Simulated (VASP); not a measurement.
Here is a VASP 6.6.1 calculation.

Contents of INCAR:

```
SYSTEM = Sn
ALGO = Normal
EDIFF = 1E-6
ENCUT = 500
GGA = PE
GGA_COMPAT = .False.
ISIF = 2
ISMEAR = -1
LASPH = .True.
LCHARG = .False.
LREAL = .False.
LWAVE = .False.
NBANDS = 21
NELM = 120
PREC = Accurate
SIGMA = 0.02
```

Contents of KPOINTS:

```
k-points
0
Gamma
  6 6 6
  0 0 0
```

The input POSCAR:

```
Sn
1.0
    0.0000000000      3.2844597788      3.0952748956
    3.2844597788      0.0000000000      3.0952748956
    3.2844597788      3.2844597788      0.0000000000
Sn
2
Direct
    0.0000000000      0.0000000000      0.0000000000
    0.2500000000      0.2500000000      0.2500000000
```

Potentials or basis: VASP PAW PBE potentials, release 64 (Sn_d).

Command:

```sh
$ cat potpaw_PBE.64/Sn_d/POTCAR > POTCAR
$ mpirun -np 1 vasp_std > vasp.out
```

What does it give for the pressure?

4.4 GPa.

Stress tensor (GPa, compression positive):
```
3.89 0.00 0.00
0.00 3.89 0.00
0.00 0.00 5.46
```

Caveat: the cell differs from its parent crystal (uniaxial z strain -5.8%); the cell stands under pressure.

The PBE single point behind this (2 atoms in its input) took 45 s of wall time on one MPI rank of Intel Xeon 8481C. The host was shared with other jobs.
